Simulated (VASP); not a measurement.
# AlP in VASP: single point with PBEsol

Aim: the single point of AlP with PBEsol.

Everything below comes from runs of VASP 6.6.1. Logs are shortened: lines on timing, memory, paths and dates and some standing lists are left out, and cuts for length are marked.

### Step 1. The cell of the first run

The cell holds a slab with vacuum, 16 atoms: a = 6.345 Å, b = 6.684 Å, c = 28.151 Å, α = 90.00°, β = 90.00°, γ = 90.00°.

### Step 2. Single point, PBEsol

The input, INCAR:

```
SYSTEM = AlP
ALGO = Normal ; DIPOL = 0.5 0.5 0.500
EDIFF = 1E-6 ; ENCUT = 400
GGA = PS ; GGA_COMPAT = .FALSE.
IDIPOL = 3 ; ISIF = 2
ISMEAR = 0 ; LASPH = .TRUE.
LCHARG = .TRUE. ; LDIPOL = .TRUE.
LELF = .TRUE. ; LREAL = .FALSE.
LVACPOTAV = .TRUE. ; LVHAR = .TRUE.
LWAVE = .FALSE. ; NBANDS = 46
NELM = 120 ; NELMDL = -8
PREC = Accurate ; SIGMA = 0.03
```

The input, KPOINTS:

```
k-points
0
G
  4 4 1
  0 0 0
```

The input, POSCAR:

```
AlP
1.0
    6.3450272765      0.0000000000      0.0000000000
    0.0000000000      6.6842262199      0.0000000000
    0.0000000000      0.0000000000     28.1512018752
Al P
8 8
Direct
   -0.0323874621      0.6110750388      0.4145772130
    0.4676125379      0.3889249612      0.4145772130
    0.0148134131      0.1714355632      0.4621620907
    0.5148134131      0.8285644368      0.4621620907
    0.0148111589      0.6714358086      0.5378380922
    0.5148111589      0.3285641914      0.5378380922
   -0.0323912338      0.1110736658      0.5854215258
    0.4676087662      0.8889263342      0.5854215258
    0.6276491199      0.6812685184      0.3907470824
    0.1276491199      0.3187314816      0.3907470824
    0.6359291892      0.1663888449      0.4665318545
    0.1359291892      0.8336111551      0.4665318545
    0.6359274349      0.6663888173      0.5334688770
    0.1359274349      0.3336111827      0.5334688770
    0.6276483799      0.1812654221      0.6092529176
    0.1276483799      0.8187345779      0.6092529176
```

Potentials or basis: VASP PAW PBE potentials, release 64 (Al, P).

Launch:

```console
> cat potpaw_PBE.64/Al/POTCAR potpaw_PBE.64/P/POTCAR > POTCAR
> mpirun -np 1 vasp_std > vasp.out
```

OUTCAR:

```text
SYSTEM = AlP
   EDIFF = 1E-6
   ENCUT = 400
   GGA = PS
   ISIF = 2
   ISMEAR = 0
   LASPH = .TRUE.
   LREAL = .FALSE.
   NELM = 120
   NELMDL = -8
   PREC = Accurate

 ion  position               nearest neighbor table
   1  0.968  0.611  0.415-  10 2.30   9 2.31  12 2.34   3 3.24
   2  0.468  0.389  0.415-   9 2.30  10 2.31  11 2.34   4 3.24
   3  0.015  0.171  0.462-  10 2.35  12 2.39  14 2.41  11 2.41   1 3.24
   4  0.515  0.829  0.462-   9 2.35  11 2.39  13 2.41  12 2.41   2 3.24
   5  0.015  0.671  0.538-  16 2.35  14 2.39  12 2.41  13 2.41   7 3.24
   6  0.515  0.329  0.538-  15 2.35  13 2.39  11 2.41  14 2.41   8 3.24
   7  0.968  0.111  0.585-  16 2.30  15 2.31  14 2.34   5 3.24
   8  0.468  0.889  0.585-  15 2.30  16 2.31  13 2.34   6 3.24
   9  0.628  0.681  0.391-   2 2.30   1 2.31   4 2.35
  10  0.128  0.319  0.391-   1 2.30   2 2.31   3 2.35
  11  0.636  0.166  0.467-   2 2.34   4 2.39   6 2.41   3 2.41
  12  0.136  0.834  0.467-   1 2.34   3 2.39   5 2.41   4 2.41
  13  0.636  0.666  0.533-   8 2.34   6 2.39   4 2.41   5 2.41
  14  0.136  0.334  0.533-   7 2.34   5 2.39   3 2.41   6 2.41
  15  0.628  0.181  0.609-   8 2.30   7 2.31   6 2.35
  16  0.128  0.819  0.609-   7 2.30   8 2.31   5 2.35

  LATTYP: Found a simple orthorhombic cell.
 ALAT       =     6.3450272765
 B/A-ratio  =     1.0534590205
 C/A-ratio  =     4.4367345716

  Lattice vectors:

 A1 = (   6.3450272765,   0.0000000000,   0.0000000000)
 A2 = (   0.0000000000,   6.6842262199,   0.0000000000)
 A3 = (   0.0000000000,   0.0000000000,  28.1512018752)

Analysis of symmetry for initial positions (statically):
=====================================================================
 Subroutine PRICEL returns:
 Original cell was already a primitive cell.

 Routine SETGRP: Setting up the symmetry group for a
 simple orthorhombic supercell.

 Subroutine GETGRP returns: Found  4 space group operations
 (whereof  1 operations were pure point group operations)
 out of a pool of  8 trial point group operations.

The static configuration has the point symmetry C_1 .
 The point group associated with its full space group is C_2v.

Analysis of symmetry for dynamics (positions and initial velocities):
=====================================================================
 Subroutine PRICEL returns:
 Original cell was already a primitive cell.

 Routine SETGRP: Setting up the symmetry group for a
 simple orthorhombic supercell.

 Subroutine GETGRP returns: Found  4 space group operations
 (whereof  1 operations were pure point group operations)
 out of a pool of  8 trial point group operations.

The dynamic configuration has the point symmetry C_1 .
 The point group associated with its full space group is C_2v.

 Subroutine INISYM returns: Found  4 space group operations
 (whereof  1 operations are pure point group operations),
 and found     1 'primitive' translations

----------------------------------------------------------------------------------------

                                     Primitive cell

  volume of cell :    1193.9374

  direct lattice vectors                    reciprocal lattice vectors
     6.345027276  0.000000000  0.000000000     0.157603735  0.000000000  0.000000000
     0.000000000  6.684226220  0.000000000     0.000000000  0.149605948  0.000000000
     0.000000000  0.000000000 28.151201875     0.000000000  0.000000000  0.035522462

  length of vectors
     6.345027276  6.684226220 28.151201875     0.157603735  0.149605948  0.035522462

  position of ions in fractional coordinates (direct lattice)
     0.967612538  0.611075039  0.414577213
     0.467612538  0.388924961  0.414577213
     0.014813413  0.171435563  0.462162091
     0.514813413  0.828564437  0.462162091
     0.014811159  0.671435809  0.537838092
     0.514811159  0.328564191  0.537838092
[... 8 lines left out ...]
     0.627648380  0.181265422  0.609252918
     0.127648380  0.818734578  0.609252918

  ion indices of the primitive-cell ions
   primitive index   ion index
                 1           1
                 2           2
                 3           3
                 4           4
                 5           5
                 6           6
[... 8 lines left out ...]
                15          15
                16          16

----------------------------------------------------------------------------------------

 KPOINTS: k-points

Automatic generation of k-mesh.
 Grid dimensions read from file:
 generate k-points for:    4    4    1

 Generating k-lattice:

  Cartesian coordinates                     Fractional coordinates (reciprocal lattice)
     0.039400934  0.000000000  0.000000000     0.250000000  0.000000000  0.000000000
     0.000000000  0.037401487  0.000000000     0.000000000  0.250000000  0.000000000
     0.000000000  0.000000000  0.035522462     0.000000000  0.000000000  1.000000000

  Length of vectors
     0.039400934  0.037401487  0.035522462

  Shift w.r.t. Gamma in fractional coordinates (k-lattice)
     0.000000000  0.000000000  0.000000000

 Subroutine IBZKPT returns following result:
 ===========================================

 Found      9 irreducible k-points:

 Following reciprocal coordinates:
            Coordinates               Weight
  0.000000  0.000000  0.000000      1.000000
  0.250000  0.000000  0.000000      2.000000
  0.500000  0.000000  0.000000      1.000000
  0.000000  0.250000  0.000000      2.000000
  0.250000  0.250000  0.000000      4.000000
  0.500000  0.250000  0.000000      2.000000
  0.000000  0.500000  0.000000      1.000000
  0.250000  0.500000  0.000000      2.000000
  0.500000  0.500000  0.000000      1.000000
   k-points           NKPTS =      9   k-points in BZ     NKDIM =      9   number of bands    NBANDS=     46
   number of dos      NEDOS =    301   number of ions     NIONS =     16
   total plane-waves  NPLWV = 387072
   dimension x,y,z NGX =    42 NGY =   48 NGZ =  192
   dimension x,y,z NGXF=    84 NGYF=   96 NGZF=  384
   ions per type =               8   8
   NGX,Y,Z   is equivalent  to a cutoff of  11.00, 11.94, 11.34 a.u.
   NGXF,Y,Z  is equivalent  to a cutoff of  22.01, 23.88, 22.68 a.u.
 SYSTEM =  AlP
   PREC   = accura    normal or accurate (medium, high low for compatibility)
   ISTART =      0    job   : 0-new  1-cont  2-samecut
   ICHARG =      2    charge: 1-file 2-atom 10-const
   ISPIN  =      1    spin polarized calculation?
   LNONCOLLINEAR =      F non collinear calculations
   LSORBIT =      F    spin-orbit coupling
   LASPH  =      T    aspherical Exc in radial PAW
   ENCUT  =  400.0 eV  29.40 Ry    5.42 a.u.  10.35 10.90 45.91*2*pi/ulx,y,z
   NELM   =    120;   NELMIN=  2; NELMDL= -8     # of ELM steps
   EDIFF  = 0.1E-05   stopping-criterion for ELM
   LREAL  =      F    real-space projection
[... 7 lines left out ...]
   TEBEG  =    0.0;   TEEND  =   0.0 temperature during run
   PSTRESS=    0.0 pullay stress
   NELECT =      64.0000    total number of electrons
   NUPDOWN=      -1.0000    fix difference up-down
   EMIN   =  10.00;   EMAX   =-10.00  energy-range for DOS
   EFERMI =   0.00;   METHOD = LEGACY
   ISMEAR =     0;   SIGMA  =   0.03  broadening in eV -4-tet -1-fermi 0-gaus
   EFERMI_NEDOS =   21; number of points for ismear=-14 and -15
   IALGO  =     38    algorithm
   IMIX   =      4    mixing-type and parameters
     AMIX     =   0.40;   BMIX     =  1.00
     AMIX_MAG =   1.60;   BMIX_MAG =  1.00
  volume/ion in A,a.u.               =      74.62       503.57
  Fermi-wavevector in a.u.,A,eV,Ry     =   0.617269  1.166469  5.184102  0.381021
  Thomas-Fermi vector in A             =   1.675294
   LORBIT       =      0    0 simple, 1 ext, 2 COOP (PROOUT), +10 PAW based schemes
   GGA     = PS    functional components
   LHFCALC =     F    Hartree Fock is set to
   AEXX    =    0.0000 exact exchange contribution
   IVDW    =     0    specifies the selected vdW correction
   LEPSILON=     F    determine dielectric tensor
   LRPA    =     F    only Hartree local field effects (RPA)
 non-spin polarized calculation
 Gauss-broadening in eV      SIGMA  =   0.03
  energy-cutoff  :      400.00
  volume of cell :     1193.94
 maximum number of plane-waves:     21742
 NGX is ok and might be reduce to    42
   NGX = 21   NGY = 21   NGZ = 91

 dipolmoment           0.000000      0.000000      0.000000 electrons x Angstroem

 number of electron      63.9999992 magnetization

 dipolmoment           0.000000      0.000000     -0.000043 electrons x Angstroem

 Free energy of the ion-electron system (eV)
  ---------------------------------------------------
  ext. energy  EPLUGINS =         0.00000000
  ---------------------------------------------------
  free energy    TOTEN  =       -83.20020687 eV

  energy without entropy =      -83.20020687  energy(sigma->0) =      -83.20020687

 E-fermi :  -2.9207     XC(G=0):  -3.0562

 val. band max:       -3.0792850644   @ k =   0.0000   0.0000   0.0000
 cond. band min:      -1.2756729395   @ k =   0.0000   0.0000   0.0000
 fundamental gap:      1.8036121249
 Fermi energy:        -2.9206897621

 k-point     1 :       0.0000    0.0000    0.0000
  band No.  band energies     occupation
      1     -14.0925      2.00000
      2     -13.1027      2.00000
      3     -12.4989      2.00000
      4     -12.4588      2.00000
      5     -12.2038      2.00000
      6     -11.9582      2.00000
[... 36 lines left out ...]
     43       1.5770      0.00000
     44       1.6419      0.00000

 k-point     2 :       0.2500    0.0000    0.0000
  band No.  band energies     occupation
      1     -13.9227      2.00000
      2     -12.9607      2.00000
      3     -12.8110      2.00000
      4     -12.4268      2.00000
      5     -12.1399      2.00000
      6     -12.0468      2.00000
[... 321 lines left out ...]
 k-point     9 :       0.5000    0.5000    0.0000
  band No.  band energies     occupation
      1     -12.9397      2.00000
      2     -12.9397      2.00000
      3     -12.9395      2.00000
      4     -12.9395      2.00000
      5     -12.2773      2.00000
      6     -12.2773      2.00000
[... 36 lines left out ...]
     43       1.0042      0.00000
     44       1.0042      0.00000
 [bands above 44 left out]

------------------------ aborting loop because EDIFF is reached ----------------------------------------

  FORCE on cell =-STRESS in cart. coord.  units (eV):
  Direction    XX          YY          ZZ          XY          YZ          ZX
  --------------------------------------------------------------------------------------
  -------------------------------------------------------------------------------------
  Total       -4.0462663     -1.9346317      0.0656361      0.0000000      0.0000000      0.0000000
  in kB       -5.4297955     -2.5961352      0.0880788      0.0000000      0.0000000      0.0000000
  external PRESSURE =      -2.6459506 kB  Pullay stress =       0.0000000 kB

 VOLUME and BASIS-vectors are now :
 -----------------------------------------------------------------------------
  energy-cutoff  :      400.00
  volume of cell :     1193.94
      direct lattice vectors                 reciprocal lattice vectors
     6.345027276  0.000000000  0.000000000     0.157603735  0.000000000  0.000000000
     0.000000000  6.684226220  0.000000000     0.000000000  0.149605948  0.000000000
     0.000000000  0.000000000 28.151201875     0.000000000  0.000000000  0.035522462

 POSITION                                       TOTAL-FORCE (eV/Angst)
 -----------------------------------------------------------------------------------
      6.13953      4.08456     11.67085        -0.002607      0.000365      0.002786
      2.96701      2.59966     11.67085        -0.002607     -0.000365      0.002786
      0.09399      1.14591     13.01042        -0.001544      0.003238      0.001168
      3.26651      5.53831     13.01042        -0.001544     -0.003238      0.001168
      0.09398      4.48803     15.14079        -0.001544      0.003238     -0.001168
      3.26649      2.19620     15.14079        -0.001544     -0.003238     -0.001168
[... 8 lines left out ...]
      3.98245      1.21162     17.15120         0.001170      0.006545      0.010690
      0.80993      5.47261     17.15120         0.001170     -0.006545      0.010690
 -----------------------------------------------------------------------------------
    total drift:                                0.011920     -0.001176     -0.010136

  FREE ENERGIE OF THE ION-ELECTRON SYSTEM (eV)
  ---------------------------------------------------
  free  energy   TOTEN  =       -83.2002068655 eV

  energy  without entropy=      -83.2002068655  energy(sigma->0) =      -83.20020687

 vacuum level on the upper side and lower side of the slab         2.804         2.804
```

Wall time 16 min (1 thread of Oxide Virtual Turin-like, shared host); peak memory 0.82 GiB.

Results:

```yaml
Free_energy: -83.2002 eV
Largest_force: 0.013 eV/Å
Band_gap_on_the_k_mesh: 1.80 eV
```

Forces in eV/Å, atoms in the order of the input:
```
Al  -0.003  0.000  0.003
Al  -0.003  0.000  0.003
Al  -0.002  0.003  0.001
Al  -0.002 -0.003  0.001
Al  -0.002  0.003 -0.001
Al  -0.002 -0.003 -0.001
Al  -0.003  0.000 -0.003
Al  -0.003  0.000 -0.003
P    0.001  0.007 -0.011
P    0.001 -0.007 -0.011
P    0.003 -0.001  0.000
P    0.003  0.001  0.000
P    0.003 -0.001  0.000
P    0.003  0.001  0.000
P    0.001  0.007  0.011
P    0.001 -0.007  0.011
```

Caveat: the PAW data sets were made with another functional, which shifts forces and pressure a little.
